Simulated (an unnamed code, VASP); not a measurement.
One calculation of SiC, two programs

The input INCAR:

```
SYSTEM = SiC
PREC     = Accurate       ! precision mode
ENCUT    = 600            ! plane-wave cutoff, eV
EDIFF    = 1E-6           ! SCF threshold, eV
ISMEAR   = 0              ! smearing method
SIGMA    = 0.05           ! smearing width, eV
LREAL    = .False.        ! projectors in reciprocal space
LASPH    = .True.         ! aspherical terms in the spheres
NELM     = 120            ! most SCF steps
ALGO     = Normal         ! electronic algorithm
ISIF     = 2              ! what is computed and relaxed
LWAVE    = .False.        ! write WAVECAR
LCHARG   = .True.         ! write CHGCAR
LELF     = .True.         ! ELF
LVHAR    = .True.       
NBANDS   = 26             ! bands
GGA_COMPAT= .False.
```

File KPOINTS:

```
regular mesh
0
Gamma
  10 6 6
  0 0 0
```

File POSCAR:

```
SiC
1.0
   -3.0561890844      0.0000000000      0.0000000000
    0.0000000000      0.0000000000     -5.0161734138
    0.0000000000     -5.2934747717      0.0000000000
Si C
4 4
Direct
    0.5235553179      0.9953958738      0.1666666667
    0.0144090184      0.9953958738      0.6666666667
   -0.0144090184      0.4953958738      0.3333333333
    0.4764446821      0.4953958738      0.8333333333
    0.4867476919      0.6196041262      0.1666666667
   -0.0215097600      0.6196041262      0.6666666667
    0.0215097600      0.1196041262      0.3333333333
    0.5132523081      0.1196041262      0.8333333333
```

Input for the unnamed code:

```yaml
crystal:
  lattice:
    - [-3.0561890844, 0.0, 0.0]
    - [0.0, 0.0, -5.0161734138]
    - [0.0, -5.2934747717, 0.0]
  atoms:
    - { symbol: Si, position: [0.5235553179, 0.9953958738, 0.1666666667] }
    - { symbol: Si, position: [0.0144090184, 0.9953958738, 0.6666666667] }
    - { symbol: Si, position: [-0.0144090184, 0.4953958738, 0.3333333333] }
    - { symbol: Si, position: [0.4764446821, 0.4953958738, 0.8333333333] }
    - { symbol: C, position: [0.4867476919, 0.6196041262, 0.1666666667] }
    - { symbol: C, position: [-0.02150976, 0.6196041262, 0.6666666667] }
    - { symbol: C, position: [0.02150976, 0.1196041262, 0.3333333333] }
    - { symbol: C, position: [0.5132523081, 0.1196041262, 0.8333333333] }
basis:
  ecutwfc: 520.0
kpoints:
  mp_grid: { grid: [10, 6, 6] }
hamiltonian:
  xc: lda
  pseudopotentials: { kind: paw, paw: { folder: soft_1 } }
scf:
  occupations: { method: gaussian, width: 0.05 }
output:
  forces: true
  stress: true
  eigenvalues: true
  write_density: true
  write_potential: true
  elf: true
  volumetric_format: npy
```

Change from the starting cell: mode 4 frozen in at -0.038 Å and mode 5 at -0.075 Å (largest displacements).

Alike in both runs: task single point; functional LDA; k mesh 10 × 6 × 6; occupations gaussian, width 0.05 eV; no spin polarisation.

|  | VASP | unnamed code |
| --- | --- | --- |
| version | VASP 6.6.1 | unnamed code |
| potentials or method | VASP PAW LDA potentials, release 64 (Si, C) | scalar-relativistic, plane waves, PAW |
| plane-wave cutoff (eV) | 600 | 520 |
| valence electrons in the cell | 32 | 32 |

|  | VASP | unnamed code | unnamed code less VASP |
| --- | --- | --- | --- |
| gap on the k mesh at the Fermi level (eV) | 2.03 | 2.05 | +0.015 |
| least direct gap on the mesh (eV) | 2.64 | 2.65 | +0.010 |
| pressure (GPa) | 0.1 | -0.1 | -0.25 |
| traceless stress, the component that is largest in VASP (GPa) | -0.40 | -0.39 | +0.009 |
| rms of the force components (eV/Å) | 0.180 | 0.180 | +0.0001 |

The unnamed code warns that its potentials were made for another functional, while VASP's fit it. LDA's correlation is that of Perdew and Zunger in VASP and of Perdew and Wang (1992) in the unnamed code. Atom by atom the forces differ by 0.000 eV/Å (rms over components).

Time and hardware:

|  | unnamed code | VASP |
| --- | --- | --- |
| wall time | 26 s | not given |
| run on | 2 threads | 1 core |
| processor | Arm Neoverse V1 | virtual AMD Turin |
| launch command | `dft run input.yaml --threads 2 --pin off --max-ram 4096MiB --backend cpu --events-out ev --progress --plain --runs-dir out` | `mpirun -np 1 vasp_std > vasp.out` |

Each time is that of a single run on a shared host, so it is rough. A time includes anything else that the run computed. The unnamed code was a development build. These times show the scale of the cost.
